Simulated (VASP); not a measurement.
# ZrB2 (P6/mmm) in VASP: further runs

ZrB2 is run at these levels: PBE; tasks: single point, relaxation of cell and atoms.

Program: VASP 6.6.1. These are calculated values, not measurements. Logs are shortened: lines on timing, memory, paths and dates and some standing lists are left out, and cuts for length are marked.

### Step 1. The cell of the first run

The structure is hexagonal, space group P6/mmm (No. 191). Conventional cell: a = 3.068 Å, b = 3.068 Å, c = 3.414 Å, α = 90.00°, β = 90.00°, γ = 120.00°. Zr (site symmetry 6/mmm) has 12 B at 2.46 Å and 6 Zr at 3.07 Å within 3.2 Å. B (site symmetry -6m2) has 3 B at 1.77 Å and 6 Zr at 2.46 Å within 2.5 Å.

### Step 2. Single point, PBE

File INCAR:

```
SYSTEM = ZrB2
ALGO = Normal ; EDIFF = 1E-6
ENCUT = 500 ; GGA = PE
GGA_COMPAT = .FALSE. ; ISIF = 2
ISMEAR = 1 ; LASPH = .TRUE.
LCHARG = .FALSE. ; LREAL = .FALSE.
LWAVE = .FALSE. ; NBANDS = 16
NELM = 120 ; PREC = Accurate
SIGMA = 0.05
```

File KPOINTS:

```
k-points
0
G
  10 10 8
  0 0 0
```

File POSCAR:

```
ZrB2
1.0
    3.0681301482      0.0000000000      0.0000000000
   -1.5340650741      2.6570786505      0.0000000000
    0.0000000000      0.0000000000      3.4141396658
Zr B
1 2
Direct
    0.0000000000      0.0000000000      0.0000000000
    0.3333333333      0.6666666667      0.5000000000
    0.6666666667      0.3333333333      0.5000000000
```

Potentials or basis: VASP PAW PBE potentials, release 64 (Zr_sv, B).

Started as:

```sh
> cat potpaw_PBE.64/Zr_sv/POTCAR potpaw_PBE.64/B/POTCAR > POTCAR
> mpirun -np 1 vasp_std > vasp.out
```

OUTCAR:

```text
SYSTEM = ZrB2
   EDIFF = 1E-6
   ENCUT = 500
   GGA = PE
   ISIF = 2
   ISMEAR = 1
   LASPH = .TRUE.
   LREAL = .FALSE.
   NELM = 120
   PREC = Accurate

 ion  position               nearest neighbor table
   1  0.000  0.000  0.000-   2 2.46   3 2.46   2 2.46   3 2.46   3 2.46   3 2.46   2 2.46   2 2.46
                             3 2.46   3 2.46   2 2.46   2 2.46
   2  0.333  0.667  0.500-   3 1.77   3 1.77   3 1.77   1 2.46   1 2.46   1 2.46   1 2.46   1 2.46
                             1 2.46
   3  0.667  0.333  0.500-   2 1.77   2 1.77   2 1.77   1 2.46   1 2.46   1 2.46   1 2.46   1 2.46
                             1 2.46

  LATTYP: Found a hexagonal cell.
 ALAT       =     3.0681301482
 C/A-ratio  =     1.1127753716

  Lattice vectors:

 A1 = (   3.0681301482,   0.0000000000,   0.0000000000)
 A2 = (  -1.5340650741,   2.6570786505,   0.0000000000)
 A3 = (   0.0000000000,   0.0000000000,   3.4141396658)

Analysis of symmetry for initial positions (statically):
=====================================================================
 Subroutine PRICEL returns:
 Original cell was already a primitive cell.

 Routine SETGRP: Setting up the symmetry group for a
 hexagonal supercell.

 Subroutine GETGRP returns: Found 24 space group operations
 (whereof 24 operations were pure point group operations)
 out of a pool of 24 trial point group operations.

The static configuration has the point symmetry D_6h.

Analysis of symmetry for dynamics (positions and initial velocities):
=====================================================================
 Subroutine PRICEL returns:
 Original cell was already a primitive cell.

 Routine SETGRP: Setting up the symmetry group for a
 hexagonal supercell.

 Subroutine GETGRP returns: Found 24 space group operations
 (whereof 24 operations were pure point group operations)
 out of a pool of 24 trial point group operations.

The dynamic configuration has the point symmetry D_6h.

 Subroutine INISYM returns: Found 24 space group operations
 (whereof 24 operations are pure point group operations),
 and found     1 'primitive' translations

----------------------------------------------------------------------------------------

                                     Primitive cell

  volume of cell :      27.8330

  direct lattice vectors                    reciprocal lattice vectors
     3.068130148  0.000000000  0.000000000     0.325931415  0.188176590  0.000000000
    -1.534065074  2.657078650  0.000000000     0.000000000  0.376353180  0.000000000
     0.000000000  0.000000000  3.414139666     0.000000000  0.000000000  0.292899558

  length of vectors
     3.068130148  3.068130148  3.414139666     0.376353180  0.376353180  0.292899558

  position of ions in fractional coordinates (direct lattice)
     0.000000000  0.000000000  0.000000000
     0.333333333  0.666666667  0.500000000
     0.666666667  0.333333333  0.500000000

  ion indices of the primitive-cell ions
   primitive index   ion index
                 1           1
                 2           2
                 3           3

----------------------------------------------------------------------------------------

 KPOINTS: k-points

Automatic generation of k-mesh.
 Grid dimensions read from file:
 generate k-points for:   10   10    8

 Generating k-lattice:

  Cartesian coordinates                     Fractional coordinates (reciprocal lattice)
     0.032593141  0.018817659  0.000000000     0.100000000  0.000000000  0.000000000
     0.000000000  0.037635318  0.000000000     0.000000000  0.100000000  0.000000000
     0.000000000  0.000000000  0.036612445     0.000000000  0.000000000  0.125000000

  Length of vectors
     0.037635318  0.037635318  0.036612445

  Shift w.r.t. Gamma in fractional coordinates (k-lattice)
     0.000000000  0.000000000  0.000000000

 Subroutine IBZKPT returns following result:
 ===========================================

 Found     70 irreducible k-points:

 Following reciprocal coordinates:
            Coordinates               Weight
  0.000000  0.000000  0.000000      1.000000
  0.100000  0.000000  0.000000      6.000000
  0.200000  0.000000  0.000000      6.000000
  0.300000  0.000000  0.000000      6.000000
  0.400000  0.000000  0.000000      6.000000
  0.500000  0.000000  0.000000      3.000000
[... 16 lines left out ...]
  0.300000  0.100000  0.125000     24.000000
  0.400000  0.100000  0.125000     24.000000
 [... further k-points ...]
   k-points           NKPTS =     70   k-points in BZ     NKDIM =     70   number of bands    NBANDS=     16
   number of dos      NEDOS =    301   number of ions     NIONS =      3
   total plane-waves  NPLWV =  16128
   dimension x,y,z NGX =    24 NGY =   24 NGZ =   28
   dimension x,y,z NGXF=    48 NGYF=   48 NGZF=   56
   ions per type =               1   2
   NGX,Y,Z   is equivalent  to a cutoff of  13.00, 13.00, 13.63 a.u.
   NGXF,Y,Z  is equivalent  to a cutoff of  26.01, 26.01, 27.27 a.u.
 SYSTEM =  ZrB2
   PREC   = accura    normal or accurate (medium, high low for compatibility)
   ISTART =      0    job   : 0-new  1-cont  2-samecut
   ICHARG =      2    charge: 1-file 2-atom 10-const
   ISPIN  =      1    spin polarized calculation?
   LNONCOLLINEAR =      F non collinear calculations
   LSORBIT =      F    spin-orbit coupling
   LASPH  =      T    aspherical Exc in radial PAW
   ENCUT  =  500.0 eV  36.75 Ry    6.06 a.u.   5.59  5.59  6.22*2*pi/ulx,y,z
   NELM   =    120;   NELMIN=  2; NELMDL= -5     # of ELM steps
   EDIFF  = 0.1E-05   stopping-criterion for ELM
   LREAL  =      F    real-space projection
   EDIFFG = 0.1E-04   stopping-criterion for IOM
   NSW    =      0    number of steps for IOM
   IBRION =     -1    ionic relax: 0-MD 1-quasi-New 2-CG
   NFREE  =      0    steps in history (QN), initial steepest desc. (CG)
   ISIF   =      2    stress and relaxation
   ISYM   =      2    0-nonsym 1-usesym 2-fastsym
   POTIM  = 0.5000    time-step for ionic-motion
   TEBEG  =    0.0;   TEEND  =   0.0 temperature during run
   PSTRESS=    0.0 pullay stress
   NELECT =      18.0000    total number of electrons
   NUPDOWN=      -1.0000    fix difference up-down
   EMIN   =  10.00;   EMAX   =-10.00  energy-range for DOS
   EFERMI =   0.00;   METHOD = LEGACY
[... 42 lines left out ...]
  band No.  band energies     occupation
      1     -36.6542      2.00000
      2     -14.8967      2.00000
      3     -14.1829      2.00000
      4     -14.1829      2.00000
      5      -1.5111      2.00000
      6       8.8175      2.00000
[... 8 lines left out ...]
     15      17.2145      0.00000
     16      17.2145      0.00000

 k-point     2 :       0.1000    0.0000    0.0000
  band No.  band energies     occupation
      1     -36.6377      2.00000
      2     -14.8731      2.00000
      3     -14.3185      2.00000
      4     -14.2117      2.00000
      5      -1.2903      2.00000
      6       8.2492      2.00000
[... 8 lines left out ...]
     15      18.1865      0.00000
     16      18.5716      0.00000

 k-point     3 :       0.2000    0.0000    0.0000
  band No.  band energies     occupation
      1     -36.5942      2.00000
      2     -14.8109      2.00000
      3     -14.6598      2.00000
      4     -14.2863      2.00000
      5      -0.6742      2.00000
      6       6.9933      2.00000
[... 8 lines left out ...]
     15      19.1051      0.00000
     16      20.1494      0.00000

 k-point     4 :       0.3000    0.0000    0.0000
  band No.  band energies     occupation
      1     -36.5398      2.00000
      2     -15.0579      2.00000
      3     -14.7327      2.00000
      4     -14.3769      2.00000
      5       0.2386      2.00000
      6       5.5674      2.00000
[... 8 lines left out ...]
     15      20.3585      0.00000
     16      22.7463      0.00000

 k-point     5 :       0.4000    0.0000    0.0000
  band No.  band energies     occupation
      1     -36.4952      2.00000
      2     -15.3637      2.00000
      3     -14.6684      2.00000
      4     -14.4488      2.00000
      5       1.3451      2.00000
      6       4.1626      2.00000
[... 8 lines left out ...]
     15      21.7913      0.00000
     16      22.0401      0.00000

 k-point     6 :       0.5000    0.0000    0.0000
  band No.  band energies     occupation
      1     -36.4780      2.00000
      2     -15.4772      2.00000
      3     -14.6437      2.00000
      4     -14.4760      2.00000
      5       2.2684      2.00000
      6       3.1428      2.00000
[... 8 lines left out ...]
     15      20.5694      0.00000
     16      22.9102      0.00000

 k-point     7 :       0.1000    0.1000    0.0000
  band No.  band energies     occupation
      1     -36.6077      2.00000
      2     -14.8302      2.00000
      3     -14.5464      2.00000
      4     -14.2739      2.00000
      5      -0.8717      2.00000
      6       7.4290      2.00000
[... 8 lines left out ...]
     15      18.9442      0.00000
     16      19.4388      0.00000

 k-point     8 :       0.2000    0.1000    0.0000
  band No.  band energies     occupation
      1     -36.5587      2.00000
      2     -14.8910      2.00000
      3     -14.7599      2.00000
      4     -14.3813      2.00000
      5      -0.1046      2.00000
      6       6.2438      2.00000
[... 8 lines left out ...]
     15      19.3726      0.00000
     16      21.2055      0.00000

 k-point     9 :       0.3000    0.1000    0.0000
  band No.  band energies     occupation
      1     -36.5091      2.00000
      2     -15.2179      2.00000
      3     -14.6885      2.00000
      4     -14.4876      2.00000
      5       0.9168      2.00000
      6       4.9195      2.00000
[... 8 lines left out ...]
     15      20.8885      0.00000
     16      22.5096      0.00000
[... 172 lines left out ...]
 k-point    19 :       0.4000    0.0000    0.1250
  band No.  band energies     occupation
      1     -36.4909      2.00000
      2     -15.3504      2.00000
      3     -14.7363      2.00000
      4     -14.4405      2.00000
      5       1.4382      2.00000
      6       3.9734      2.00000
[... 8 lines left out ...]
     15      20.6652      0.00000
     16      23.1068      0.00000

 k-point    20 :       0.5000    0.0000    0.1250
  band No.  band energies     occupation
      1     -36.4738      2.00000
      2     -15.4631      2.00000
      3     -14.7099      2.00000
      4     -14.4674      2.00000
      5       2.5247      2.00000
      6       2.7545      2.00000
[... 8 lines left out ...]
     15      20.6244      0.00000
     16      23.1117      0.00000

 k-point    21 :       0.1000    0.1000    0.1250
  band No.  band energies     occupation
      1     -36.6032      2.00000
      2     -14.9105      2.00000
      3     -14.5369      2.00000
      4     -14.2674      2.00000
      5      -0.6361      2.00000
      6       7.5074      2.00000
[... 8 lines left out ...]
     15      18.9462      0.00000
     16      19.4742      0.00000

 k-point    22 :       0.2000    0.1000    0.1250
  band No.  band energies     occupation
      1     -36.5542      2.00000
      2     -14.8878      2.00000
      3     -14.8267      2.00000
      4     -14.3738      2.00000
      5       0.0765      2.00000
      6       6.1988      2.00000
[... 8 lines left out ...]
     15      19.7854      0.00000
     16      21.3050      0.00000

 k-point    23 :       0.3000    0.1000    0.1250
  band No.  band energies     occupation
      1     -36.5047      2.00000
      2     -15.2057      2.00000
      3     -14.7574      2.00000
      4     -14.4791      2.00000
      5       1.0245      2.00000
      6       4.7754      2.00000
[... 8 lines left out ...]
     15      20.2075      0.00000
     16      23.2368      0.00000

 k-point    24 :       0.4000    0.1000    0.1250
  band No.  band energies     occupation
      1     -36.4739      2.00000
      2     -15.3990      2.00000
      3     -14.7101      2.00000
      4     -14.5432      2.00000
      5       2.1439      2.00000
      6       3.4103      2.00000
[... 8 lines left out ...]
     15      21.1157      0.00000
     16      22.8969      0.00000

 [... further k-points ...]
[... 5 lines left out ...]
  --------------------------------------------------------------------------------------
  -------------------------------------------------------------------------------------
  Total        5.2527754      5.2527754      5.2676180      0.0000000      0.0000000      0.0000000
  in kB      302.3708642    302.3708642    303.2252676      0.0000000      0.0000000      0.0000000
  external PRESSURE =     302.6556653 kB  Pullay stress =       0.0000000 kB

 VOLUME and BASIS-vectors are now :
 -----------------------------------------------------------------------------
  energy-cutoff  :      500.00
  volume of cell :       27.83
      direct lattice vectors                 reciprocal lattice vectors
     3.068130148  0.000000000  0.000000000     0.325931415  0.188176590  0.000000000
    -1.534065074  2.657078650  0.000000000     0.000000000  0.376353180  0.000000000
     0.000000000  0.000000000  3.414139666     0.000000000  0.000000000  0.292899558

 POSITION                                       TOTAL-FORCE (eV/Angst)
 -----------------------------------------------------------------------------------
      0.00000      0.00000      0.00000         0.000000      0.000000      0.000000
     -0.00000      1.77139      1.70707        -0.000000      0.000000     -0.000000
      1.53407      0.88569      1.70707        -0.000000     -0.000000      0.000000
 -----------------------------------------------------------------------------------
    total drift:                               -0.000000      0.000000     -0.000000

  FREE ENERGIE OF THE ION-ELECTRON SYSTEM (eV)
  ---------------------------------------------------
  free  energy   TOTEN  =       -24.7086427877 eV

  energy  without entropy=      -24.7084204541  energy(sigma->0) =      -24.70856868
```

It used 21 s of CPU time on 1 thread of Intel(R) Xeon(R) Processor (Emerald Rapids), with other jobs on the host.

Results:

```
Free energy            : -24.7086 eV
Pressure               : 30.3 GPa
Band gap on the k mesh : zero (bands 9 and 10 overlap by 0.91 eV)
```

Caveat: the cell stands under pressure.

### Step 3. Single point, PBE

This run uses another cell than the first one, of 10.28 Å³/atom.

File INCAR:

```
PREC = Accurate
ENCUT = 500
EDIFF = 1E-6
ISMEAR = 1
SIGMA = 0.05
LREAL = F
LASPH = T
NELM = 120
ALGO = Normal
ISIF = 2
LWAVE = F
LCHARG = F
GGA = PE
NBANDS = 16
GGA_COMPAT = F
```

File KPOINTS:

```
Automatic mesh
0
Gamma
  10 10 8
```

File POSCAR:

```
ZrB2
1.0
    3.1697073945      0.0000000000      0.0000000000
   -1.5848536973      2.7450471262      0.0000000000
    0.0000000000      0.0000000000      3.5459376939
Zr B
1 2
Direct
    0.0000000000      0.0000000000      0.0000000000
    0.3333333333      0.6666666667      0.5000000000
    0.6666666667      0.3333333333      0.5000000000
```

Potentials or basis: VASP PAW PBE potentials, release 64 (Zr_sv, B).

Started as:

```sh
> cat potpaw_PBE.64/Zr_sv/POTCAR potpaw_PBE.64/B/POTCAR > POTCAR
> mpirun -np 1 vasp_std > vasp.out
```

Run time: 19 s. Hardware: 1 thread of Intel Xeon (Emerald Rapids), shared host; peak memory 0.16 GiB.

It converged, with:

```
Free energy            : -24.9745 eV
Pressure               : 0.2 GPa
Band gap on the k mesh : zero (bands 9 and 10 overlap by 0.84 eV)
```

Levels at points of the mesh, in eV from the Fermi level:
| k point | band 7 | band 8 | band 9 | band 10 | band 11 | band 12 |
| --- | --- | --- | --- | --- | --- | --- |
| (0.00, 0.00, 0.00) | -2.48 | -2.47 | -2.26 | 3.50 | 3.50 | 4.24 |
| (0.50, 0.00, 0.00) | -3.79 | -2.93 | -2.55 | 2.33 | 2.41 | 5.04 |
| (0.00, 0.00, 0.50) | -0.83 | -0.83 | 0.48 | 0.48 | 0.89 | 0.89 |
| (0.50, 0.00, 0.50) | -4.46 | -4.00 | -1.89 | 3.80 | 4.20 | 5.40 |

### Step 4. Relaxation of cell and atoms, PBE, target pressure 40 GPa, at which the enthalpy is minimised

This run uses another cell than the first one, of 10.25 Å³/atom.

File INCAR:

```
PREC = Accurate
ENCUT = 500
EDIFF = 1E-7
ISMEAR = 1
SIGMA = 0.05
LREAL = F
LASPH = T
NELM = 120
ALGO = Normal
ISIF = 3
LWAVE = F
LCHARG = F
GGA = PE
IBRION = 2
NSW = 80
EDIFFG = -0.01
PSTRESS = 400.0
GGA_COMPAT = F
NELMIN = 4
```

KPOINTS is that of step 3.

File POSCAR:

```
ZrB2
1.0
    3.1700000000      0.0000000000      0.0000000000
   -1.5850000000      2.7453005300      0.0000000000
    0.0000000000      0.0000000000      3.5330000000
Zr B
1 2
Direct
    0.0000000000      0.0000000000      0.0000000000
    0.3333333300      0.6666666700      0.5000000000
    0.6666666700      0.3333333300      0.5000000000
```

Started as:

```sh
> cat potpaw_PBE.64/Zr_sv/POTCAR potpaw_PBE.64/B/POTCAR > POTCAR
> mpirun -np 1 vasp_std > vasp.out
```

Wall time 2.6 min (1 thread of Intel Xeon 8481C, shared host); peak memory 0.17 GiB.

Results (log left out):

```yaml
Free_energy: -24.5499 eV
Relaxed_volume: 9.03 Å³/atom
Relaxed_cell: a = 3.042 Å, b = 3.042 Å, c = 3.382 Å, α = 90.00°, β = 90.00°, γ = 120.00°
Space_group_after_relaxing_to_0.1_Å: P6/mmm (No. 191)
Energy_change_on_relaxing_the_run_minimises_the_enthalpy: +141.3 meV/atom
Ionic_steps: 6
Pressure_after_relaxing: 40.1 GPa
Band_gap_on_the_k_mesh: zero (bands 9 and 10 overlap by 0.93 eV)
```

The path:
```tsv
step	energy change (eV)	largest force (eV/Å)	pressure (GPa)	volume (Å³)
1	0.0000	0.0000	0.95	30.75
2	4.4516	0.0000	196.01	20.92
3	0.3481	0.0000	35.66	27.42
4	0.4060	0.0000	39.08	27.17
5	0.4230	0.0000	40.04	27.10
6	0.4238	0.0000	40.08	27.10
```

Final structure:
```yaml
crystal:
  lattice:
    - [3.04159, 0.00000, 0.00000]
    - [-1.52079, 2.63409, 0.00000]
    - [0.00000, 0.00000, 3.38197]
  atoms:
    - { symbol: Zr, position: [0.00000, 0.00000, 0.00000] }
    - { symbol: B, position: [0.33333, 0.66667, 0.50000] }
    - { symbol: B, position: [0.66667, 0.33333, 0.50000] }
```

Levels at points of the mesh, in eV from the Fermi level:
```tsv
k point	band 7	band 8	band 9	band 10	band 11	band 12
(0.00, 0.00, 0.00)	-2.76	-2.72	-2.07	4.16	4.16	5.02
(0.50, 0.00, 0.00)	-4.19	-3.03	-2.91	2.65	2.83	5.92
(0.00, 0.00, 0.50)	-0.87	-0.87	0.50	0.50	1.03	1.03
(0.50, 0.00, 0.50)	-4.93	-4.41	-1.49	4.62	4.91	6.39
```

Caveat: the cell is relaxed towards a set pressure, so the run minimises the enthalpy, not the energy.

### Step 5. The runs side by side

| task | cell | gap on the mesh (eV) | pressure (GPa) |
| --- | --- | --- | --- |
| single point | a = 3.068, b = 3.068, c = 3.414 Å, angles 90.0, 90.0, 120.0°, 3 atoms | none | 30.3 |
| single point | a = 3.170, b = 3.170, c = 3.546 Å, angles 90.0, 90.0, 120.0°, 3 atoms | none | 0.2 |
| relaxation of cell and atoms | relaxed to 40 GPa from a = 3.170, b = 3.170, c = 3.533 Å, angles 90.0, 90.0, 120.0°, 3 atoms | none | 40.1 |

Alike in all rows: level PBE; potentials or basis VASP PAW PBE potentials, release 64 (Zr_sv, B); no spin polarisation; k mesh 10 × 10 × 8; cutoff (eV) 500; smearing methfessel-paxton 0.05 eV.

Caveats: the cell stands under pressure (at least some runs); the cell is relaxed towards a set pressure, so the run minimises the enthalpy, not the energy (at least some runs).

Absolute energies hang on the potentials; compare differences alone.
